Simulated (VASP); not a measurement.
# AlAs2 (P4/nmm) in VASP: further runs

The runs below take AlAs2 through single point, with PBE.

Program: VASP 6.6.1. These are calculated values, not measurements. Logs are shortened: lines on timing, memory, paths and dates and some standing lists are left out, and cuts for length are marked.

## Step 1: The cell of the first run

The structure is tetragonal, space group P4/nmm (No. 129). The conventional cell has a = 4.244 Å, b = 4.244 Å, c = 7.574 Å, α = 90.00°, β = 90.00°, γ = 90.00°. Al (site symmetry 4mm) has 5 As at 2.42 to 2.58 Å within 3.2 Å. Within 3.4 Å of As (site symmetry -4m2) lie 4 Al at 2.58 Å and 4 As at 3.00 Å. As (site symmetry 4mm) has 1 Al at 2.42 Å and 4 As at 3.01 Å within 3.2 Å.

## Step 2: Single point, PBE

File INCAR:

```
PREC = Accurate ; ENCUT = 500
EDIFF = 1E-6 ; ISMEAR = 0
SIGMA = 0.1 ; LREAL = F
LASPH = T ; NELM = 120
ALGO = Normal ; ISIF = 2
LWAVE = F ; LCHARG = F
GGA = PE ; NBANDS = 22
GGA_COMPAT = F
```

File KPOINTS:

```
regular mesh
0
Gamma
  10 10 6
```

File POSCAR:

```
AlAs2
1.0
    4.2435059703      0.0000000000      0.0000000000
    0.0000000000      4.2435059703      0.0000000000
    0.0000000000      0.0000000000      7.5741503938
Al As
2 4
Direct
    0.0000000000      0.5000000000      0.8058424363
    0.5000000000      0.0000000000      0.1941575637
    0.0000000000      0.0000000000      0.0000000000
    0.5000000000      0.5000000000      0.0000000000
    0.0000000000      0.5000000000      0.4866819473
    0.5000000000      0.0000000000      0.5133180527
```

Potentials or basis: VASP PAW PBE potentials, release 64 (Al, As).

On the command line:

```bash
cat potpaw_PBE.64/Al/POTCAR potpaw_PBE.64/As/POTCAR > POTCAR
mpirun -np 1 vasp_std > vasp.out
```

OUTCAR:

```text
PREC = Accurate
   ENCUT = 500
   EDIFF = 1E-6
   ISMEAR = 0
   LREAL = F
   LASPH = T
   NELM = 120
   ISIF = 2
   GGA = PE

 ion  position               nearest neighbor table
   1  0.000  0.500  0.806-   5 2.42   4 2.58   3 2.58   3 2.58   4 2.58
   2  0.500  0.000  0.194-   6 2.42   4 2.58   3 2.58   4 2.58   3 2.58
   3  0.000  0.000  0.000-   1 2.58   2 2.58   1 2.58   2 2.58
   4  0.500  0.500  0.000-   1 2.58   2 2.58   2 2.58   1 2.58
   5  0.000  0.500  0.487-   1 2.42
   6  0.500  0.000  0.513-   2 2.42

  LATTYP: Found a simple tetragonal cell.
 ALAT       =     4.2435059703
 C/A-ratio  =     1.7848803435

  Lattice vectors:

 A1 = (   4.2435059703,   0.0000000000,   0.0000000000)
 A2 = (   0.0000000000,   4.2435059703,   0.0000000000)
 A3 = (   0.0000000000,   0.0000000000,   7.5741503938)

Analysis of symmetry for initial positions (statically):
=====================================================================
 Subroutine PRICEL returns:
 Original cell was already a primitive cell.

 Routine SETGRP: Setting up the symmetry group for a
 simple tetragonal supercell.

 Subroutine GETGRP returns: Found 16 space group operations
 (whereof  8 operations were pure point group operations)
 out of a pool of 16 trial point group operations.

The static configuration has the point symmetry D_2d.
 The point group associated with its full space group is D_4h.

Analysis of symmetry for dynamics (positions and initial velocities):
=====================================================================
 Subroutine PRICEL returns:
 Original cell was already a primitive cell.

 Routine SETGRP: Setting up the symmetry group for a
 simple tetragonal supercell.

 Subroutine GETGRP returns: Found 16 space group operations
 (whereof  8 operations were pure point group operations)
 out of a pool of 16 trial point group operations.

The dynamic configuration has the point symmetry D_2d.
 The point group associated with its full space group is D_4h.

 Subroutine INISYM returns: Found 16 space group operations
 (whereof  8 operations are pure point group operations),
 and found     1 'primitive' translations

----------------------------------------------------------------------------------------

                                     Primitive cell

  volume of cell :     136.3903

  direct lattice vectors                    reciprocal lattice vectors
     4.243505970  0.000000000  0.000000000     0.235654199  0.000000000  0.000000000
     0.000000000  4.243505970  0.000000000     0.000000000  0.235654199  0.000000000
     0.000000000  0.000000000  7.574150394     0.000000000  0.000000000  0.132028009

  length of vectors
     4.243505970  4.243505970  7.574150394     0.235654199  0.235654199  0.132028009

  position of ions in fractional coordinates (direct lattice)
     0.000000000  0.500000000  0.805842436
     0.500000000  0.000000000  0.194157564
     0.000000000  0.000000000  0.000000000
     0.500000000  0.500000000  0.000000000
     0.000000000  0.500000000  0.486681947
     0.500000000  0.000000000  0.513318053

  ion indices of the primitive-cell ions
   primitive index   ion index
                 1           1
                 2           2
                 3           3
                 4           4
                 5           5
                 6           6

----------------------------------------------------------------------------------------

 KPOINTS: regular mesh

Automatic generation of k-mesh.
 Grid dimensions read from file:
 generate k-points for:   10   10    6

 Generating k-lattice:

  Cartesian coordinates                     Fractional coordinates (reciprocal lattice)
     0.023565420  0.000000000  0.000000000     0.100000000  0.000000000  0.000000000
     0.000000000  0.023565420  0.000000000     0.000000000  0.100000000  0.000000000
     0.000000000  0.000000000  0.022004668     0.000000000  0.000000000  0.166666667

  Length of vectors
     0.023565420  0.023565420  0.022004668

  Shift w.r.t. Gamma in fractional coordinates (k-lattice)
     0.000000000  0.000000000  0.000000000

 Subroutine IBZKPT returns following result:
 ===========================================

 Found     84 irreducible k-points:

 Following reciprocal coordinates:
            Coordinates               Weight
  0.000000  0.000000  0.000000      1.000000
  0.100000  0.000000  0.000000      4.000000
  0.200000  0.000000  0.000000      4.000000
  0.300000  0.000000  0.000000      4.000000
  0.400000  0.000000  0.000000      4.000000
  0.500000  0.000000  0.000000      2.000000
[... 16 lines left out ...]
  0.100000  0.000000  0.166667      8.000000
  0.200000  0.000000  0.166667      8.000000
 [... further k-points ...]
   k-points           NKPTS =     84   k-points in BZ     NKDIM =     84   number of bands    NBANDS=     22
   number of dos      NEDOS =    301   number of ions     NIONS =      6
   total plane-waves  NPLWV =  57344
   dimension x,y,z NGX =    32 NGY =   32 NGZ =   56
   dimension x,y,z NGXF=    64 NGYF=   64 NGZF=  112
   ions per type =               2   4
   NGX,Y,Z   is equivalent  to a cutoff of  12.54, 12.54, 12.29 a.u.
   NGXF,Y,Z  is equivalent  to a cutoff of  25.07, 25.07, 24.58 a.u.
 SYSTEM =  unknown system
   PREC   = accura    normal or accurate (medium, high low for compatibility)
   ISTART =      0    job   : 0-new  1-cont  2-samecut
   ICHARG =      2    charge: 1-file 2-atom 10-const
   ISPIN  =      1    spin polarized calculation?
   LNONCOLLINEAR =      F non collinear calculations
   LSORBIT =      F    spin-orbit coupling
   LASPH  =      T    aspherical Exc in radial PAW
   ENCUT  =  500.0 eV  36.75 Ry    6.06 a.u.   7.74  7.74 13.81*2*pi/ulx,y,z
   NELM   =    120;   NELMIN=  2; NELMDL= -5     # of ELM steps
   EDIFF  = 0.1E-05   stopping-criterion for ELM
   LREAL  =      F    real-space projection
   EDIFFG = 0.1E-04   stopping-criterion for IOM
   NSW    =      0    number of steps for IOM
   IBRION =     -1    ionic relax: 0-MD 1-quasi-New 2-CG
   NFREE  =      0    steps in history (QN), initial steepest desc. (CG)
   ISIF   =      2    stress and relaxation
   ISYM   =      2    0-nonsym 1-usesym 2-fastsym
   POTIM  = 0.5000    time-step for ionic-motion
   TEBEG  =    0.0;   TEEND  =   0.0 temperature during run
   PSTRESS=    0.0 pullay stress
   NELECT =      26.0000    total number of electrons
   NUPDOWN=      -1.0000    fix difference up-down
   EMIN   =  10.00;   EMAX   =-10.00  energy-range for DOS
   EFERMI =   0.00;   METHOD = LEGACY
   ISMEAR =     0;   SIGMA  =   0.10  broadening in eV -4-tet -1-fermi 0-gaus
   EFERMI_NEDOS =   21; number of points for ismear=-14 and -15
   IALGO  =     38    algorithm
   IMIX   =      4    mixing-type and parameters
     AMIX     =   0.40;   BMIX     =  1.00
     AMIX_MAG =   1.60;   BMIX_MAG =  1.00
  volume/ion in A,a.u.               =      22.73       153.40
  Fermi-wavevector in a.u.,A,eV,Ry     =   0.942189  1.780479 12.078169  0.887720
  Thomas-Fermi vector in A             =   2.069774
   LORBIT       =      0    0 simple, 1 ext, 2 COOP (PROOUT), +10 PAW based schemes
   GGA     = PE    functional components
   LHFCALC =     F    Hartree Fock is set to
   AEXX    =    0.0000 exact exchange contribution
   IVDW    =     0    specifies the selected vdW correction
   LEPSILON=     F    determine dielectric tensor
   LRPA    =     F    only Hartree local field effects (RPA)
 non-spin polarized calculation
 Gauss-broadening in eV      SIGMA  =   0.10
  energy-cutoff  :      500.00
  volume of cell :      136.39
 maximum number of plane-waves:      3500
 NGX is ok and might be reduce to    32

 number of electron      26.0000000 magnetization

 Free energy of the ion-electron system (eV)
  ---------------------------------------------------
  ext. energy  EPLUGINS =         0.00000000
  ---------------------------------------------------
  free energy    TOTEN  =       -26.02995216 eV

  energy without entropy =      -26.01992811  energy(sigma->0) =      -26.02494014

 E-fermi :   4.5026     XC(G=0):  -9.3531

 val. band max:        4.4959246629   @ k =   0.3000   0.1000   0.1667
 cond. band min:       4.5124567668   @ k =   0.2000   0.0000   0.3333
 fundamental gap:      0.0165321039
 Fermi energy:         4.5026304143

 k-point     1 :       0.0000    0.0000    0.0000
  band No.  band energies     occupation
      1      -9.0375      2.00000
      2      -7.4842      2.00000
      3      -4.1197      2.00000
      4      -3.7997      2.00000
      5      -2.2500      2.00000
      6      -0.0270      2.00000
[... 14 lines left out ...]
     21       8.4896      0.00000
     22       9.4878      0.00000

 k-point     2 :       0.1000    0.0000    0.0000
  band No.  band energies     occupation
      1      -8.9643      2.00000
      2      -7.4195      2.00000
      3      -4.3593      2.00000
      4      -3.9351      2.00000
      5      -2.2097      2.00000
      6       0.0523      2.00000
[... 14 lines left out ...]
     21       8.7576      0.00000
     22       9.9976      0.00000

 k-point     3 :       0.2000    0.0000    0.0000
  band No.  band energies     occupation
      1      -8.7458      2.00000
      2      -7.2269      2.00000
      3      -4.9785      2.00000
      4      -4.2924      2.00000
      5      -2.0453      2.00000
      6       0.2893      2.00000
[... 14 lines left out ...]
     21       9.2621      0.00000
     22       9.9446      0.00000

 k-point     4 :       0.3000    0.0000    0.0000
  band No.  band energies     occupation
      1      -8.3852      2.00000
      2      -6.9124      2.00000
      3      -5.7571      2.00000
      4      -4.8078      2.00000
      5      -1.7115      2.00000
      6       0.6808      2.00000
[... 14 lines left out ...]
     21       9.3647      0.00000
     22      10.1258      0.00000

 k-point     5 :       0.4000    0.0000    0.0000
  band No.  band energies     occupation
      1      -7.8890      2.00000
      2      -6.5456      2.00000
      3      -6.4871      2.00000
      4      -5.3929      2.00000
      5      -1.2083      2.00000
      6       0.2420      2.00000
[... 14 lines left out ...]
     21       9.4177      0.00000
     22      10.0410      0.00000

 k-point     6 :       0.5000    0.0000    0.0000
  band No.  band energies     occupation
      1      -7.2690      2.00000
      2      -7.2690      2.00000
      3      -5.9699      2.00000
      4      -5.9699      2.00000
      5      -0.5509      2.00000
      6      -0.5509      2.00000
[... 14 lines left out ...]
     21      10.4154      0.00000
     22      10.4154      0.00000

 k-point     7 :       0.1000    0.1000    0.0000
  band No.  band energies     occupation
      1      -8.8916      2.00000
      2      -7.3556      2.00000
      3      -4.5302      2.00000
      4      -4.0655      2.00000
      5      -2.1779      2.00000
      6      -0.2955      2.00000
[... 324 lines left out ...]
      6      -2.3522      2.00000
[... 14 lines left out ...]
     21       9.0877      0.00000
     22       9.0877      0.00000

 k-point    21 :       0.5000    0.5000    0.0000
  band No.  band energies     occupation
      1      -6.5042      2.00000
      2      -6.5042      2.00000
      3      -5.6859      2.00000
      4      -5.6859      2.00000
      5      -2.5606      2.00000
      6      -2.5606      2.00000
[... 14 lines left out ...]
     21       9.2716      0.00000
     22       9.2718      0.00000

 k-point    22 :       0.0000    0.0000    0.1667
  band No.  band energies     occupation
      1      -9.0235      2.00000
      2      -7.5219      2.00000
      3      -4.1196      2.00000
      4      -3.7768      2.00000
      5      -2.1116      2.00000
      6      -0.0169      2.00000
[... 14 lines left out ...]
     21       8.6078      0.00000
     22       9.3539      0.00000

 k-point    23 :       0.1000    0.0000    0.1667
  band No.  band energies     occupation
      1      -8.9504      2.00000
      2      -7.4569      2.00000
      3      -4.3574      2.00000
      4      -3.9178      2.00000
      5      -2.0711      2.00000
      6       0.0624      2.00000
[... 14 lines left out ...]
     21       8.9018      0.00000
     22       9.6917      0.00000

 k-point    24 :       0.2000    0.0000    0.1667
  band No.  band energies     occupation
      1      -8.7319      2.00000
      2      -7.2637      2.00000
      3      -4.9708      2.00000
      4      -4.2905      2.00000
      5      -1.9059      2.00000
      6       0.2993      2.00000
[... 14 lines left out ...]
     21       9.0856      0.00000
     22       9.8779      0.00000

 [... further k-points ...]

------------------------ aborting loop because EDIFF is reached ----------------------------------------

  FORCE on cell =-STRESS in cart. coord.  units (eV):
  Direction    XX          YY          ZZ          XY          YZ          ZX
  --------------------------------------------------------------------------------------
  -------------------------------------------------------------------------------------
  Total        0.1149362      0.1149362      0.1370815      0.0000000      0.0000000      0.0000000
  in kB        1.3501554      1.3501554      1.6102961      0.0000000      0.0000000      0.0000000
  external PRESSURE =       1.4368690 kB  Pullay stress =       0.0000000 kB

 VOLUME and BASIS-vectors are now :
 -----------------------------------------------------------------------------
  energy-cutoff  :      500.00
  volume of cell :      136.39
      direct lattice vectors                 reciprocal lattice vectors
     4.243505970  0.000000000  0.000000000     0.235654199  0.000000000  0.000000000
     0.000000000  4.243505970  0.000000000     0.000000000  0.235654199  0.000000000
     0.000000000  0.000000000  7.574150394     0.000000000  0.000000000  0.132028009

 POSITION                                       TOTAL-FORCE (eV/Angst)
 -----------------------------------------------------------------------------------
      0.00000      2.12175      6.10357        -0.000000     -0.000000     -0.004608
      2.12175      0.00000      1.47058         0.000000      0.000000      0.004608
      0.00000      0.00000      0.00000         0.000000      0.000000      0.000000
      2.12175      2.12175      0.00000        -0.000000     -0.000000      0.000000
      0.00000      2.12175      3.68620         0.000000      0.000000     -0.019866
      2.12175      0.00000      3.88795         0.000000      0.000000      0.019866
 -----------------------------------------------------------------------------------
    total drift:                                0.000000     -0.000000      0.000000

  FREE ENERGIE OF THE ION-ELECTRON SYSTEM (eV)
  ---------------------------------------------------
  free  energy   TOTEN  =       -26.0299521649 eV

  energy  without entropy=      -26.0199281146  energy(sigma->0) =      -26.02494014
```

Run time: 2.6 min. Hardware: 1 thread of Intel Xeon (Emerald Rapids), shared host; peak memory 0.35 GiB.

Results:

| Quantity | Value |
| --- | --- |
| Free energy | -26.0300 eV |
| Pressure | 0.1 GPa |
| Largest force | 0.020 eV/Å |
| Band gap on the k mesh | zero (bands 13 and 14 overlap by 3.51 eV) |

Forces in eV/Å, atoms in the order of the input:
```
Al   0.000  0.000 -0.005
Al   0.000  0.000  0.005
As   0.000  0.000  0.000
As   0.000  0.000  0.000
As   0.000  0.000 -0.020
As   0.000  0.000  0.020
```

## Step 3: Single point, PBE

This run uses another cell than the first one, of 22.47 Å³/atom.

File INCAR:

```
SYSTEM = AlAs2
PREC = Accurate
ENCUT = 500
EDIFF = 1E-6
ISMEAR = 0
SIGMA = 0.1
LREAL = .False.
LASPH = .True.
NELM = 120
ALGO = Normal
ISIF = 2
LWAVE = .False.
LCHARG = .False.
GGA = PE
NBANDS = 22
GGA_COMPAT = .False.
```

File KPOINTS:

```
regular mesh
0
Gamma
  4 4 4
  0 0 0
```

File POSCAR:

```
AlAs2
1.0
    4.2268845141      0.0000000000      0.0000000000
    0.0000000000      4.2268845141      0.0000000000
    0.0000000000      0.0000000000      7.5473244836
Al As
2 4
Direct
    0.0000000000      0.5000000000      0.8026723396
    0.5000000000      0.0000000000      0.1973276604
    0.0000000000      0.0000000000      0.0000000000
    0.5000000000      0.5000000000      0.0000000000
    0.0000000000      0.5000000000      0.4837123305
    0.5000000000      0.0000000000      0.5162876695
```

Potentials or basis: VASP PAW PBE potentials, release 64 (Al, As).

On the command line:

```bash
cat potpaw_PBE.64/Al/POTCAR potpaw_PBE.64/As/POTCAR > POTCAR
mpirun -np 1 vasp_std > vasp.out
```

OUTCAR:

```text
SYSTEM = AlAs2
   PREC = Accurate
   ENCUT = 500
   EDIFF = 1E-6
   ISMEAR = 0
   LREAL = .False.
   LASPH = .True.
   NELM = 120
   ISIF = 2
   GGA = PE

 ion  position               nearest neighbor table
   1  0.000  0.500  0.803-   5 2.41   4 2.59   3 2.59   3 2.59   4 2.59
   2  0.500  0.000  0.197-   6 2.41   4 2.59   3 2.59   4 2.59   3 2.59
   3  0.000  0.000  0.000-   1 2.59   2 2.59   1 2.59   2 2.59
   4  0.500  0.500  0.000-   1 2.59   2 2.59   2 2.59   1 2.59
   5  0.000  0.500  0.484-   1 2.41
   6  0.500  0.000  0.516-   2 2.41

[... 650 lines left out ...]
  -------------------------------------------------------------------------------------
  Total        0.0912216      0.0912216      0.1182727      0.0000000      0.0000000      0.0000000
  in kB        1.0838628      1.0838628      1.4052754      0.0000000      0.0000000      0.0000000
  external PRESSURE =       1.1910003 kB  Pullay stress =       0.0000000 kB

 VOLUME and BASIS-vectors are now :
 -----------------------------------------------------------------------------
  energy-cutoff  :      500.00
  volume of cell :      134.84
      direct lattice vectors                 reciprocal lattice vectors
     4.226884514  0.000000000  0.000000000     0.236580866  0.000000000  0.000000000
     0.000000000  4.226884514  0.000000000     0.000000000  0.236580866  0.000000000
     0.000000000  0.000000000  7.547324484     0.000000000  0.000000000  0.132497285

 POSITION                                       TOTAL-FORCE (eV/Angst)
 -----------------------------------------------------------------------------------
      0.00000      2.11344      6.05803         0.000000      0.000000     -0.002923
      2.11344      0.00000      1.48930         0.000000     -0.000000      0.002923
      0.00000      0.00000      0.00000         0.000000      0.000000      0.000000
      2.11344      2.11344      0.00000        -0.000000     -0.000000      0.000000
      0.00000      2.11344      3.65073         0.000000     -0.000000     -0.006208
      2.11344      0.00000      3.89659        -0.000000     -0.000000      0.006208
 -----------------------------------------------------------------------------------
    total drift:                                0.000000     -0.000000     -0.000000

  FREE ENERGIE OF THE ION-ELECTRON SYSTEM (eV)
  ---------------------------------------------------
  free  energy   TOTEN  =       -25.9672845692 eV

  energy  without entropy=      -25.9461492576  energy(sigma->0) =      -25.95671691
```

It took 67 s on 1 thread of Intel Xeon 8481C, shared host; peak memory 0.23 GiB.

What came out:

```yaml
Free_energy: -25.9673 eV
Pressure: 0.1 GPa
Largest_force: 0.006 eV/Å
Band_gap_on_the_k_mesh: zero (bands 13 and 14 overlap by 2.93 eV)
```

Forces in eV/Å, atoms in the order of the input:
```
Al   0.000  0.000 -0.003
Al   0.000  0.000  0.003
As   0.000  0.000  0.000
As   0.000  0.000  0.000
As   0.000  0.000 -0.006
As   0.000  0.000  0.006
```

Caveat: the k points lie up to 0.37 Å⁻¹ apart, too coarse for converged energies and pressures of a metal.

(Continued in part 2 of 2.)

The gap in the log of VASP goes by the Fermi energy; the results here count the filled bands.